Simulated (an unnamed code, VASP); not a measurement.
# TaF in VASP and in the unnamed code

```
CELL_PARAMETERS angstrom
2.79013 0.00000 0.00000
-1.39506 2.41632 0.00000
0.00000 0.00000 4.15059
ATOMIC_POSITIONS crystal
Ta 0.00000 0.00000 0.50000
F 0.66667 0.33333 0.00000
```

Change from the starting cell: species swapped into the AgPt type (P-6m2, No. 187).

Alike in both runs: functional PBE; k mesh 9 × 9 × 5; occupations gaussian, width 0.2 eV; no spin polarisation.

The unnamed code relaxed the structure, and its values are those at the end. VASP's run is a single point on that final structure, the one shown.

|  | VASP | unnamed code |
| --- | --- | --- |
| version | VASP 6.6.1 | unnamed code |
| potentials or method | VASP PAW PBE potentials, release 64 (Ta_pv, F) | scalar-relativistic, plane waves, PAW |
| plane-wave cutoff (eV) | 600 | 420 |
| valence electrons in the cell | 18 | 20 |

VASP gave:

| Property | Result |
| --- | --- |
| gap on the k mesh at the Fermi level (eV) | none |
| pressure (GPa) | 0.1 |

**Question.** Estimate the unnamed code's values.

**Answer.** gap on the k mesh at the Fermi level (eV): none; pressure (GPa): 0.3.

A gap of «none» marks a metal or a gap that the smearing closes. With one functional, cell and mesh, what is left measures potentials, basis and numerics. VASP's potentials hold 18 valence electrons a cell and the unnamed code's 20, so a difference there can come from the potentials and not from the codes.

Spin-orbit coupling is off throughout.

How long it took:

- unnamed code: 13 s of wall time on 1 thread of an Arm Neoverse V2, started by `dft run input.yaml --threads 1 --pin off --max-ram 2560MiB --backend cpu --events-out ev --progress --plain --runs-dir out`.

Each run was timed once on a shared host, so it is rough. The unnamed code's time covers its whole relaxation, of 8 steps. The unnamed code was a development build. These times show the scale of the cost.
